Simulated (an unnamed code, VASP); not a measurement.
**Cd in VASP and in the unnamed code**

```
Cd
1.0
     2.97887    0.00000    0.00000
    -1.48944    2.57978    0.00000
     0.00000    0.00000    5.44912
Cd
2
Direct
  0.33333 0.66667 0.25000
  0.66667 0.33333 0.75000
```

Change from the starting cell: zz strain of -3 %, crystal datasets.

Alike in both runs: task electric field gradients; functional PBEsol; k mesh 14 × 14 × 7; occupations fermi-dirac, width 0.05 eV; no spin polarisation.

```csv
,VASP,unnamed code
version,VASP 6.6.1,unnamed code
potentials or method,"VASP PAW PBE potentials, release 64 (Cd), cutoff 520 eV","all-electron PAW with datasets made for the crystal, scalar-relativistic"
```

```csv
,VASP,unnamed code,unnamed code less VASP
pressure (GPa),0.2,-0.2,-0.38
"traceless stress, the component that is largest in VASP (GPa)",-0.28,-0.14,+0.142
size of Vzz on the site where it differs most (V/Å²),67.9,63.5,-4.41
```

VASP's potentials were made for PBE, not for PBEsol. The unnamed code ran all-electron here, and VASP with PAW potentials.

How long it took:

|  | VASP | unnamed code |
| --- | --- | --- |
| wall time | not given | 5.2 s |
| run on | 1 core | 1 thread |
| processor | AMD EPYC 9R14 (Zen 4) | Intel Xeon 6975P-C (Granite Rapids) |
| launch command | `mpirun -np 1 vasp_std > vasp.out` | `dft run input.yaml --threads 1 --pin off --max-ram 3072MiB --backend cpu --events-out ev --progress --plain --runs-dir out` |

Each time is that of a single run on a shared host, so it is rough. A run may also have computed things that aren't shown. The unnamed code was a development build. These times show the scale of the cost.
